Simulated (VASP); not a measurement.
# BN in VASP: notebook

Aim: see how the results for BN move with the level of theory and the settings. Levels: PBEsol, r2SCAN, HSE06. Tasks: single point, relaxation of the atoms.

Program: VASP 6.6.1. These are calculated values, not measurements. Logs are shortened: lines on timing, memory, paths and dates and some standing lists are left out, and cuts for length are marked.

### Step 1. The cell of the first run

The cell holds a slab with vacuum, 2 atoms: a = 2.554 Å, b = 2.554 Å, c = 15.000 Å, α = 90.00°, β = 90.00°, γ = 120.00°.

### Step 2. Single point, PBEsol

Input file INCAR:

```
SYSTEM = BN
PREC = Accurate
ENCUT = 520
EDIFF = 1E-6
ISMEAR = -1
SIGMA = 0.05
LREAL = .False.
LASPH = .True.
NELM = 120
ALGO = Normal
ISIF = 2
LWAVE = .False.
LCHARG = .False.
GGA = PS
NBANDS = 11
GGA_COMPAT = .False.
NELMDL = -8
```

Input file KPOINTS:

```
Automatic mesh
0
Gamma
  9 9 1
  0 0 0
```

Input file POSCAR:

```
BN
1.0
    2.5537095763      0.0000000000      0.0000000000
   -1.2768547881      2.2115773669      0.0000000000
    0.0000000000      0.0000000000     15.0000000000
B N
1 1
Direct
    0.3333330000      0.6666670000      0.5000000000
    0.6666670000      0.3333330000      0.5000000000
```

Potentials or basis: VASP PAW PBE potentials, release 64 (B, N).

Run with:

```console
$ cat potpaw_PBE.64/B/POTCAR potpaw_PBE.64/N/POTCAR > POTCAR
$ mpirun -np 1 vasp_std > vasp.out
```

OUTCAR:

```text
SYSTEM = BN
   PREC = Accurate
   ENCUT = 520
   EDIFF = 1E-6
   ISMEAR = -1
   LREAL = .False.
   LASPH = .True.
   NELM = 120
   ISIF = 2
   GGA = PS
   NELMDL = -8

 ion  position               nearest neighbor table
   1  0.333  0.667  0.500-   2 1.47   2 1.47   2 1.47
   2  0.667  0.333  0.500-   1 1.47   1 1.47   1 1.47

  LATTYP: Found a hexagonal cell.
 ALAT       =     2.5537095763
 C/A-ratio  =     5.8738081022

  Lattice vectors:

 A1 = (   2.5537095763,   0.0000000000,   0.0000000000)
 A2 = (  -1.2768547881,   2.2115773669,   0.0000000000)
 A3 = (   0.0000000000,   0.0000000000,  15.0000000000)

Analysis of symmetry for initial positions (statically):
=====================================================================
 Subroutine PRICEL returns:
 Original cell was already a primitive cell.

 Routine SETGRP: Setting up the symmetry group for a
 hexagonal supercell.

 Subroutine GETGRP returns: Found 12 space group operations
 (whereof 12 operations were pure point group operations)
 out of a pool of 24 trial point group operations.

The static configuration has the point symmetry D_3h.

Analysis of symmetry for dynamics (positions and initial velocities):
=====================================================================
 Subroutine PRICEL returns:
 Original cell was already a primitive cell.

 Routine SETGRP: Setting up the symmetry group for a
 hexagonal supercell.

 Subroutine GETGRP returns: Found 12 space group operations
 (whereof 12 operations were pure point group operations)
 out of a pool of 24 trial point group operations.

The dynamic configuration has the point symmetry D_3h.

 Subroutine INISYM returns: Found 12 space group operations
 (whereof 12 operations are pure point group operations),
 and found     1 'primitive' translations

----------------------------------------------------------------------------------------

                                     Primitive cell

  volume of cell :      84.7159

  direct lattice vectors                    reciprocal lattice vectors
     2.553709576  0.000000000  0.000000000     0.391587207  0.226082979  0.000000000
    -1.276854788  2.211577367  0.000000000     0.000000000  0.452165959  0.000000000
     0.000000000  0.000000000 15.000000000     0.000000000  0.000000000  0.066666667

  length of vectors
     2.553709576  2.553709576 15.000000000     0.452165959  0.452165959  0.066666667

  position of ions in fractional coordinates (direct lattice)
     0.333333000  0.666667000  0.500000000
     0.666667000  0.333333000  0.500000000

  ion indices of the primitive-cell ions
   primitive index   ion index
                 1           1
                 2           2

----------------------------------------------------------------------------------------

 KPOINTS: Automatic mesh

Automatic generation of k-mesh.
 Grid dimensions read from file:
 generate k-points for:    9    9    1

 Generating k-lattice:

  Cartesian coordinates                     Fractional coordinates (reciprocal lattice)
     0.043509690  0.025120331  0.000000000     0.111111111  0.000000000  0.000000000
     0.000000000  0.050240662  0.000000000     0.000000000  0.111111111  0.000000000
     0.000000000  0.000000000  0.066666667     0.000000000  0.000000000  1.000000000

  Length of vectors
     0.050240662  0.050240662  0.066666667

  Shift w.r.t. Gamma in fractional coordinates (k-lattice)
     0.000000000  0.000000000  0.000000000

 Subroutine IBZKPT returns following result:
 ===========================================

 Found     12 irreducible k-points:

 Following reciprocal coordinates:
            Coordinates               Weight
  0.000000  0.000000  0.000000      1.000000
  0.111111  0.000000  0.000000      6.000000
  0.222222  0.000000  0.000000      6.000000
  0.333333 -0.000000  0.000000      6.000000
  0.444444  0.000000  0.000000      6.000000
  0.111111  0.111111  0.000000      6.000000
  0.222222  0.111111  0.000000     12.000000
  0.333333  0.111111  0.000000     12.000000
  0.444444  0.111111  0.000000      6.000000
  0.222222  0.222222  0.000000      6.000000
  0.333333  0.222222  0.000000     12.000000
  0.333333  0.333333  0.000000      2.000000
   k-points           NKPTS =     12   k-points in BZ     NKDIM =     12   number of bands    NBANDS=     11
   number of dos      NEDOS =    301   number of ions     NIONS =      2
   total plane-waves  NPLWV =  44800
   dimension x,y,z NGX =    20 NGY =   20 NGZ =  112
   dimension x,y,z NGXF=    40 NGYF=   40 NGZF=  224
   ions per type =               1   1
   NGX,Y,Z   is equivalent  to a cutoff of  13.02, 13.02, 12.41 a.u.
   NGXF,Y,Z  is equivalent  to a cutoff of  26.04, 26.04, 24.83 a.u.
 SYSTEM =  BN
   PREC   = accura    normal or accurate (medium, high low for compatibility)
   ISTART =      0    job   : 0-new  1-cont  2-samecut
   ICHARG =      2    charge: 1-file 2-atom 10-const
   ISPIN  =      1    spin polarized calculation?
   LNONCOLLINEAR =      F non collinear calculations
   LSORBIT =      F    spin-orbit coupling
   LASPH  =      T    aspherical Exc in radial PAW
   ENCUT  =  520.0 eV  38.22 Ry    6.18 a.u.   4.75  4.75 27.89*2*pi/ulx,y,z
   NELM   =    120;   NELMIN=  2; NELMDL= -8     # of ELM steps
   EDIFF  = 0.1E-05   stopping-criterion for ELM
   LREAL  =      F    real-space projection
   EDIFFG = 0.1E-04   stopping-criterion for IOM
   NSW    =      0    number of steps for IOM
   IBRION =     -1    ionic relax: 0-MD 1-quasi-New 2-CG
   NFREE  =      0    steps in history (QN), initial steepest desc. (CG)
   ISIF   =      2    stress and relaxation
   ISYM   =      2    0-nonsym 1-usesym 2-fastsym
   POTIM  = 0.5000    time-step for ionic-motion
   TEBEG  =    0.0;   TEEND  =   0.0 temperature during run
   PSTRESS=    0.0 pullay stress
   NELECT =       8.0000    total number of electrons
   NUPDOWN=      -1.0000    fix difference up-down
   EMIN   =  10.00;   EMAX   =-10.00  energy-range for DOS
   EFERMI =   0.00;   METHOD = LEGACY
   ISMEAR =    -1;   SIGMA  =   0.05  broadening in eV -4-tet -1-fermi 0-gaus
   EFERMI_NEDOS =   21; number of points for ismear=-14 and -15
   IALGO  =     38    algorithm
   IMIX   =      4    mixing-type and parameters
     AMIX     =   0.40;   BMIX     =  1.00
     AMIX_MAG =   1.60;   BMIX_MAG =  1.00
  volume/ion in A,a.u.               =      42.36       285.85
  Fermi-wavevector in a.u.,A,eV,Ry     =   0.745504  1.408798  7.561790  0.555776
  Thomas-Fermi vector in A             =   1.841106
   LORBIT       =      0    0 simple, 1 ext, 2 COOP (PROOUT), +10 PAW based schemes
   GGA     = PS    functional components
   LHFCALC =     F    Hartree Fock is set to
   AEXX    =    0.0000 exact exchange contribution
   IVDW    =     0    specifies the selected vdW correction
   LEPSILON=     F    determine dielectric tensor
   LRPA    =     F    only Hartree local field effects (RPA)
 non-spin polarized calculation
  energy-cutoff  :      520.00
  volume of cell :       84.72
 maximum number of plane-waves:      2323
 NGX is ok and might be reduce to    20
   NGX =  9   NGY =  9   NGZ = 55

 number of electron       8.0000000 magnetization

 Free energy of the ion-electron system (eV)
  ---------------------------------------------------
  ext. energy  EPLUGINS =         0.00000000
  ---------------------------------------------------
  free energy    TOTEN  =       -18.23123813 eV

  energy without entropy =      -18.23123813  energy(sigma->0) =      -18.23123813

 E-fermi :  -3.1838     XC(G=0):  -2.7640

 val. band max:       -4.2023767838   @ k =   0.3333   0.3333   0.0000
 cond. band min:       0.2850329971   @ k =   0.3333   0.3333   0.0000
 fundamental gap:      4.4874097809
 Fermi energy:        -3.1838373569

 k-point     1 :       0.0000    0.0000    0.0000
  band No.  band energies     occupation
      1     -21.4880      2.00000
      2      -9.1960      2.00000
      3      -5.5830      2.00000
      4      -5.5829      2.00000
      5       0.6520      0.00000
      6       1.7064      0.00000
      7       2.1544      0.00000
      8       4.0187      0.00000
      9       4.5033      0.00000
     10       6.8600      0.00000
     11       6.8601      0.00000

 k-point     2 :       0.1111    0.0000    0.0000
  band No.  band energies     occupation
      1     -21.2604      2.00000
      2      -8.8920      2.00000
      3      -6.5220      2.00000
      4      -6.0006      2.00000
      5       1.0470      0.00000
      6       2.0595      0.00000
      7       2.5380      0.00000
      8       4.3268      0.00000
      9       4.8888      0.00000
     10       6.6731      0.00000
     11       7.8367      0.00000

 k-point     3 :       0.2222    0.0000    0.0000
  band No.  band energies     occupation
      1     -20.6032      2.00000
      2      -8.6469      2.00000
      3      -8.0073      2.00000
      4      -6.8911      2.00000
      5       2.1532      0.00000
      6       3.0236      0.00000
      7       3.6605      0.00000
      8       4.7902      0.00000
      9       5.6788      0.00000
     10       6.3511      0.00000
     11       6.6851      0.00000
[... 99 lines left out ...]
 k-point    11 :       0.3333    0.2222    0.0000
  band No.  band energies     occupation
      1     -18.3119      2.00000
      2     -12.1433      2.00000
      3     -10.1921      2.00000
      4      -4.7165      2.00000
      5       0.6562      0.00000
      6       7.2467      0.00000
      7       8.1224      0.00000
      8       8.6904      0.00000
      9       9.3741      0.00000
     10       9.7097      0.00000
     11      10.5102      0.00000

 k-point    12 :       0.3333    0.3333    0.0000
  band No.  band energies     occupation
      1     -18.0029      2.00000
      2     -11.8377      2.00000
      3     -11.2757      2.00000
      4      -4.2024      2.00000
      5       0.2850      0.00000
      6       7.9032      0.00000
      7       8.6574      0.00000
      8      10.0662      0.00000
      9      10.7848      0.00000
     10      11.6273      0.00000
     11      12.3872      0.00000

------------------------ aborting loop because EDIFF is reached ----------------------------------------

  FORCE on cell =-STRESS in cart. coord.  units (eV):
  Direction    XX          YY          ZZ          XY          YZ          ZX
  --------------------------------------------------------------------------------------
  -------------------------------------------------------------------------------------
  Total       -2.2547868     -2.2547867     -0.0177296     -0.0000000      0.0000000      0.0000000
  in kB      -42.6433344    -42.6433344     -0.3353094     -0.0000000      0.0000000      0.0000000
  external PRESSURE =     -28.5406594 kB  Pullay stress =       0.0000000 kB

 VOLUME and BASIS-vectors are now :
 -----------------------------------------------------------------------------
  energy-cutoff  :      520.00
  volume of cell :       84.72
      direct lattice vectors                 reciprocal lattice vectors
     2.553709576  0.000000000  0.000000000     0.391587207  0.226082979  0.000000000
    -1.276854788  2.211577367  0.000000000     0.000000000  0.452165959  0.000000000
     0.000000000  0.000000000 15.000000000     0.000000000  0.000000000  0.066666667

 POSITION                                       TOTAL-FORCE (eV/Angst)
 -----------------------------------------------------------------------------------
     -0.00000      1.47439      7.50000        -0.000000      0.000000      0.000000
      1.27686      0.73719      7.50000         0.000000     -0.000000      0.000000
 -----------------------------------------------------------------------------------
    total drift:                               -0.000820      0.000473      0.000000

  FREE ENERGIE OF THE ION-ELECTRON SYSTEM (eV)
  ---------------------------------------------------
  free  energy   TOTEN  =       -18.2312381275 eV

  energy  without entropy=      -18.2312381274  energy(sigma->0) =      -18.23123813
```

Wall time 14 s (1 thread of Intel Xeon Platinum 8375C at 2.90GHz (Ice Lake), shared host); peak memory 0.18 GiB.

Results:

| Quantity | Value |
| --- | --- |
| Free energy | -18.2312 eV |
| Band gap on the k mesh | 4.49 eV, direct |

Caveat: the PAW data sets were made with another functional, which shifts forces and pressure a little.

### Step 3. Single point, r2SCAN

Input file POSCAR:

```
BN
1.0
    2.5537100000      0.0000000000      0.0000000000
   -1.2768550000      2.2115770000      0.0000000000
    0.0000000000      0.0000000000     15.0000000000
B N
1 1
Direct
    0.3333330000      0.6666670000      0.5000000000
    0.6666670000      0.3333330000      0.5000000000
```

Input file INCAR.step1:

```
PREC     = Accurate       # precision mode
ENCUT    = 580            # plane-wave cutoff, eV
ISMEAR   = -1             # smearing method
SIGMA    = 0.05           # smearing width, eV
LREAL    = False          # projectors in reciprocal space
LASPH    = True           # aspherical terms in the spheres
NELM     = 120            # most SCF steps
NBANDS   = 11             # bands
GGA      = PE             # functional
ALGO     = Normal         # electronic algorithm
EDIFF    = 1E-5           # SCF threshold, eV
LWAVE    = True           # write WAVECAR
LCHARG   = False          # write CHGCAR
GGA_COMPAT= False        
NELMDL   = -8
```

Input file INCAR.step2:

```
PREC     = Accurate       # precision mode
ENCUT    = 580            # plane-wave cutoff, eV
EDIFF    = 1E-6           # SCF threshold, eV
ISMEAR   = -1             # smearing method
SIGMA    = 0.05           # smearing width, eV
LREAL    = False          # projectors in reciprocal space
LASPH    = True           # aspherical terms in the spheres
NELM     = 120            # most SCF steps
ALGO     = Normal         # electronic algorithm
ISIF     = 2              # what is computed and relaxed
LWAVE    = False          # write WAVECAR
LCHARG   = True           # write CHGCAR
METAGGA  = R2SCAN         # meta-GGA
LMIXTAU  = True         
LELF     = True           # ELF
LVHAR    = True         
NBANDS   = 11             # bands
ISTART   = 1            
GGA_COMPAT= False
```

Input file KPOINTS:

```
regular mesh
0
Gamma
  6 6 1
```

Potentials or basis: VASP PAW PBE potentials, release 64 (B, N).

Run with:

```console
$ cat potpaw_PBE.64/B/POTCAR potpaw_PBE.64/N/POTCAR > POTCAR
$ cp INCAR.step1 INCAR
$ mpirun -np 1 vasp_std > vasp.out
$ cp INCAR.step2 INCAR
$ mpirun -np 1 vasp_std > vasp.out
```

Wall time 32 s (1 thread of Intel Xeon Platinum 8375C at 2.90GHz (Ice Lake), shared host); peak memory 0.21 GiB.

The run converged. Its results:

```
Free energy            : -19.2106 eV
Band gap on the k mesh : 5.25 eV, direct
```

Levels at points of the mesh, in eV from the valence-band top:
```tsv
k point	band 2	band 3	band 4	band 5	band 6	band 7
(0.00, 0.00, 0.00)	-5.08	-1.42	-1.42	5.30	6.33	6.59
(0.50, 0.00, 0.00)	-9.00	-4.18	-0.85	5.33	9.87	12.94
```

Caveat: the k points lie up to 0.47 Å⁻¹ apart; the PAW data sets were made with another functional, which shifts forces and pressure a little.

(Continued in part 2 of 2.)
